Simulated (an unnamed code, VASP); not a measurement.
## One calculation of Hf, two programs

```
CELL_PARAMETERS angstrom
0.00000 2.39760 2.30880
2.39760 0.00000 2.30880
2.39760 2.39760 0.00000
ATOMIC_POSITIONS crystal
Hf 0.00000 0.00000 0.00000
```

Change from the starting cell: strain +0.080 along x and y, +0.040 along z, atoms carried along.

Alike in both runs: task single point; functional r2SCAN; k mesh 18 × 18 × 18; occupations gaussian, width 0.15 eV; no spin polarisation.

|  | VASP | unnamed code |
| --- | --- | --- |
| version | VASP 6.6.1 | unnamed code |
| potentials or method | VASP PAW PBE potentials, release 64 (Hf_pv) | scalar-relativistic, plane waves, PAW |
| plane-wave cutoff (eV) | 520 | 500 |
| valence electrons in the cell | 10 | 26 |

```csv
,VASP,unnamed code,unnamed code less VASP
gap on the k mesh at the Fermi level (eV),none,none,-
pressure (GPa),-14.0,-13.4,+0.58
"traceless stress, the component that is largest in VASP (GPa)",1.20,1.20,+0.004
```

VASP's potentials were made for PBE, not for r2SCAN. A gap of «none» marks a metal or a gap that the smearing closes. The functional is the same, so the differences come from potentials, cutoffs and numerics. VASP's potentials hold 10 valence electrons a cell and the unnamed code's 26, so a difference there can come from the potentials and not from the codes.

Spin-orbit coupling is off throughout.

Cost of the runs:

|  | VASP | unnamed code |
| --- | --- | --- |
| wall time | not given | 30 s |
| run on | 1 core | 1 thread |
| processor | Intel Xeon Platinum 8259CL (Skylake/Cascade Lake) | Arm Neoverse V1 |
| launch command | `mpirun -np 1 vasp_std > vasp.out` | `dft run input.yaml --threads 1 --pin off --max-ram 2560MiB --backend cpu --events-out ev --progress --plain --runs-dir out` |

Each time is that of a single run on a host shared with other jobs, which can slow it. A time includes anything else that the run computed. The unnamed code was a development build. These times show the scale of the cost.
